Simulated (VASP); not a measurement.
Wanted: the native input for a VASP 6.6.1 run.

| Quantity | Value |
| --- | --- |
| Task | single point |
| Functional | PBE |
| Dispersion | D3(BJ) |
| Potentials or basis | VASP PAW PBE potentials, release 64 (Al, P) |
| Cutoff | 400 eV |
| k mesh | 9 × 9 × 1 |
| Occupations | gaussian, width 0.02 eV |
| Spin | no spin polarisation |
| Dipole correction | yes |
| Further INCAR settings | ALGO = Normal; EDIFF = 1e-06; NBANDS = 11; NELMDL = -8 |

The structure of AlP lies in POSCAR:

```
AlP
1.0
    3.6810000000      0.0000000000      0.0000000000
   -1.8405000000      3.1878395113      0.0000000000
    0.0000000000      0.0000000000     28.0000000000
Al P
1 1
Direct
    0.3333333333      0.6666666667      0.5178571429
    0.6666666667      0.3333333333      0.4821428571
```

One way to write it, as run:

INCAR

```
ALGO = Normal ; DIPOL = 0.5 0.5 0.500
EDIFF = 1E-6 ; ENCUT = 400
GGA = PE ; GGA_COMPAT = F
IDIPOL = 3 ; ISIF = 2
ISMEAR = 0 ; IVDW = 12
LASPH = T ; LCHARG = F
LDIPOL = T ; LREAL = F
LWAVE = F ; NBANDS = 11
NELM = 120 ; NELMDL = -8
PREC = Accurate ; SIGMA = 0.02
```

KPOINTS

```
k-points
0
Gamma
  9 9 1
```

Potentials or basis: VASP PAW PBE potentials, release 64 (Al, P).

Launch:

```bash
$ cat potpaw_PBE.64/Al/POTCAR potpaw_PBE.64/P/POTCAR > POTCAR
$ mpirun -np 1 vasp_std > vasp.out
```

Results of the run:

The largest force is 2.035 eV/Å and the band gap on the k mesh is 0.48 eV. The dispersion energy per atom is -0.142 eV.

Caveat: semilocal functionals underestimate gaps, and a narrow one can read as zero.

Run time: 48 s on 1 thread of Intel Xeon 8481C, on a shared host, peak memory 0.33 GiB.
